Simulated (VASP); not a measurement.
# Sm3O (P6/mmm) in VASP: notebook, part 2 of 2

VASP 6.6.1. Earlier steps stand in the parts before.

## Step 3: Single point, PBE

This run uses another cell than the first one, of 25.90 Å³/atom.

Contents of INCAR:

```
SYSTEM = Sm3O
PREC     = Accurate       ! precision mode
ENCUT    = 600            ! plane-wave cutoff, eV
EDIFF    = 1E-6           ! SCF threshold, eV
ISMEAR   = 0              ! smearing method
SIGMA    = 0.1            ! smearing width, eV
LREAL    = .False.        ! projectors in reciprocal space
LASPH    = .True.         ! aspherical terms in the spheres
NELM     = 200            ! most SCF steps
ALGO     = Normal         ! electronic algorithm
ISIF     = 2              ! what is computed and relaxed
LWAVE    = .False.        ! write WAVECAR
LCHARG   = .False.        ! write CHGCAR
GGA      = PE             ! functional
NBANDS   = 28             ! bands
GGA_COMPAT= .False.      
LMAXMIX  = 6              ! l up to which the mixer works
```

Contents of KPOINTS:

```
Automatic mesh
0
Gamma
  6 6 4
  0 0 0
```

Contents of POSCAR:

```
Sm3O
1.0
    5.3419428700      0.0000000000      0.0000000000
   -2.6709714300      4.6262582300      0.0000000000
    0.0000000000      0.0000000000      4.1920302700
Sm O
3 1
Direct
    0.5000000000      0.0000000000      0.0000000000
    0.0000000000      0.5000000000      0.0000000000
    0.5000000000      0.5000000000      0.0000000000
    0.0000000000      0.0000000000      0.0000000000
```

Potentials or basis: VASP PAW PBE potentials, release 64 (Sm_3, O), 4f in core.

Run with:

```console
$ cat potpaw_PBE.64/Sm_3/POTCAR potpaw_PBE.64/O/POTCAR > POTCAR
$ mpirun -np 1 vasp_std > vasp.out
```

OUTCAR:

```text
SYSTEM = Sm3O
   PREC = Accurate
   ENCUT = 600
   EDIFF = 1E-6
   ISMEAR = 0
   LREAL = .False.
   LASPH = .True.
   NELM = 200
   ISIF = 2
   GGA = PE

 ion  position               nearest neighbor table
   1  0.500  0.000  0.000-   3 2.67   3 2.67   4 2.67   4 2.67   2 2.67   2 2.67
   2  0.000  0.500  0.000-   4 2.67   4 2.67   3 2.67   3 2.67   1 2.67   1 2.67
   3  0.500  0.500  0.000-   1 2.67   1 2.67   2 2.67   2 2.67   4 2.67   4 2.67
   4  0.000  0.000  0.000-   2 2.67   2 2.67   1 2.67   1 2.67   3 2.67   3 2.67

  LATTYP: Found a hexagonal cell.
[... 846 lines left out ...]
  --------------------------------------------------------------------------------------
  -------------------------------------------------------------------------------------
  Total       13.9821927     13.9821927     -3.1111983      0.0000000     -0.0000000     -0.0000000
  in kB      216.2381649    216.2381648    -48.1154730      0.0000002     -0.0000000     -0.0000000
  external PRESSURE =     128.1202855 kB  Pullay stress =       0.0000000 kB

 VOLUME and BASIS-vectors are now :
 -----------------------------------------------------------------------------
  energy-cutoff  :      600.00
  volume of cell :      103.60
      direct lattice vectors                 reciprocal lattice vectors
     5.341942870  0.000000000  0.000000000     0.187197809  0.108078705  0.000000000
    -2.670971430  4.626258230  0.000000000     0.000000000  0.216157411  0.000000000
     0.000000000  0.000000000  4.192030270     0.000000000  0.000000000  0.238547896

 POSITION                                       TOTAL-FORCE (eV/Angst)
 -----------------------------------------------------------------------------------
      2.67097      0.00000      0.00000         0.000000      0.000000      0.000000
     -1.33549      2.31313      0.00000         0.000000      0.000000      0.000000
      1.33549      2.31313      0.00000        -0.000000      0.000000      0.000000
      0.00000      0.00000      0.00000         0.000000      0.000000      0.000000
 -----------------------------------------------------------------------------------
    total drift:                               -0.000000      0.000000      0.000000

  FREE ENERGIE OF THE ION-ELECTRON SYSTEM (eV)
  ---------------------------------------------------
  free  energy   TOTEN  =       -17.1045349228 eV

  energy  without entropy=      -17.0833462597  energy(sigma->0) =      -17.09394059
```

Wall time 65 s (1 thread of Intel Xeon Platinum 8375C at 2.90GHz (Ice Lake), shared host); peak memory 0.3 GiB.

Results:

```
Free energy            : -17.1045 eV
Pressure               : 12.8 GPa
Band gap on the k mesh : zero (an odd number of electrons rules out a gap without spin polarisation)
```

Caveat: the k points lie up to 0.37 Å⁻¹ apart, too coarse for converged energies and pressures of a metal; spin-orbit coupling is left out, which moves the levels of the heavy elements; the 4f electrons are frozen in the core, so they carry no moment and show no levels; an odd number of electrons without spin polarisation forces a metal; a magnetic or distorted state may lie lower; the run has no spin polarisation.

## Step 4: Single point, PBE

This run uses another cell than the first one, of 26.72 Å³/atom.

Contents of INCAR:

```
SYSTEM = Sm3O
PREC     = Accurate       ! precision mode
ENCUT    = 600            ! plane-wave cutoff, eV
EDIFF    = 1E-6           ! SCF threshold, eV
ISMEAR   = 0              ! smearing method
SIGMA    = 0.1            ! smearing width, eV
LREAL    = .FALSE.        ! projectors in reciprocal space
LASPH    = .TRUE.         ! aspherical terms in the spheres
NELM     = 200            ! most SCF steps
ALGO     = Normal         ! electronic algorithm
ISIF     = 2              ! what is computed and relaxed
LWAVE    = .FALSE.        ! write WAVECAR
LCHARG   = .FALSE.        ! write CHGCAR
GGA      = PE             ! functional
NBANDS   = 28             ! bands
GGA_COMPAT= .FALSE.      
LMAXMIX  = 6              ! l up to which the mixer works
```

Contents of KPOINTS:

```
Automatic mesh
0
G
  6 6 4
  0 0 0
```

Contents of POSCAR:

```
Sm3O
1.0
    5.8441526217     -0.0000000032      0.0000000000
   -2.9220763081      5.0611846355      0.0000000000
    0.0000000000      0.0000000000      3.6132696505
Sm O
3 1
Direct
    0.5000000000      0.0000000000      0.0000000000
    0.0000000000      0.5000000000      0.0000000000
    0.5000000000      0.5000000000      0.0000000000
    0.0000000000      0.0000000000      0.0000000000
```

Run with:

```console
$ cat potpaw_PBE.64/Sm_3/POTCAR potpaw_PBE.64/O/POTCAR > POTCAR
$ mpirun -np 1 vasp_std > vasp.out
```

Wall time 57 s (1 thread of Intel Xeon Platinum 8375C at 2.90GHz (Ice Lake), shared host); peak memory 0.27 GiB.

The run converged. Its results:

```yaml
Free_energy: -18.5552 eV
Pressure: 0.4 GPa
Band_gap_on_the_k_mesh: zero (an odd number of electrons rules out a gap without spin polarisation)
```

Stress tensor (GPa, compression positive):
```
0.50 0.00 0.00
0.00 0.50 0.00
0.00 0.00 0.13
```

Levels at points of the mesh, in eV from the Fermi level:
```csv
k point,band 16,band 17,band 18,band 19,band 20,band 21,band 22,band 23
"(0.00, 0.00, 0.00)",-2.65,-1.97,-1.61,-0.95,-0.95,0.27,0.54,0.70
"(0.50, 0.00, 0.00)",-2.04,-1.73,-1.13,-0.81,0.50,1.23,1.33,1.78
"(0.00, 0.00, 0.50)",-2.47,-2.47,-2.28,-0.73,-0.73,-0.52,-0.52,1.14
"(0.50, 0.00, 0.50)",-2.80,-1.72,-0.79,-0.39,0.52,0.60,1.69,1.69
```

Caveat: the k points lie up to 0.43 Å⁻¹ apart, too coarse for converged energies and pressures of a metal; spin-orbit coupling is left out, which moves the levels of the heavy elements; the 4f electrons are frozen in the core, so they carry no moment and show no levels; an odd number of electrons without spin polarisation forces a metal; a magnetic or distorted state may lie lower; the run has no spin polarisation.

## Step 5: The runs side by side

| cell | k mesh | gap on the mesh (eV) | pressure (GPa) |
| --- | --- | --- | --- |
| a = 5.872, b = 5.872, c = 3.485 Å, angles 90.0, 90.0, 120.0°, 4 atoms | 3 × 3 × 6 | none | 0.2 |
| a = 5.342, b = 5.342, c = 4.192 Å, angles 90.0, 90.0, 120.0°, 4 atoms | 6 × 6 × 4 | none | 12.8 |
| a = 5.844, b = 5.844, c = 3.613 Å, angles 90.0, 90.0, 120.0°, 4 atoms | 6 × 6 × 4 | none | 0.4 |

Alike in all rows: task single point; level PBE; potentials or basis VASP PAW PBE potentials, release 64 (Sm_3, O), 4f in core; no spin polarisation; cutoff (eV) 600; smearing gaussian 0.1 eV.

Caveats: all runs use coarse meshes; spin-orbit coupling is left out, which moves the levels of the heavy elements; the 4f electrons are frozen in the core, so they carry no moment and show no levels; an odd number of electrons without spin polarisation forces a metal; a magnetic or distorted state may lie lower; the run has no spin polarisation.

Total energies depend on the potentials used, so only differences within one code and one set of settings carry meaning.
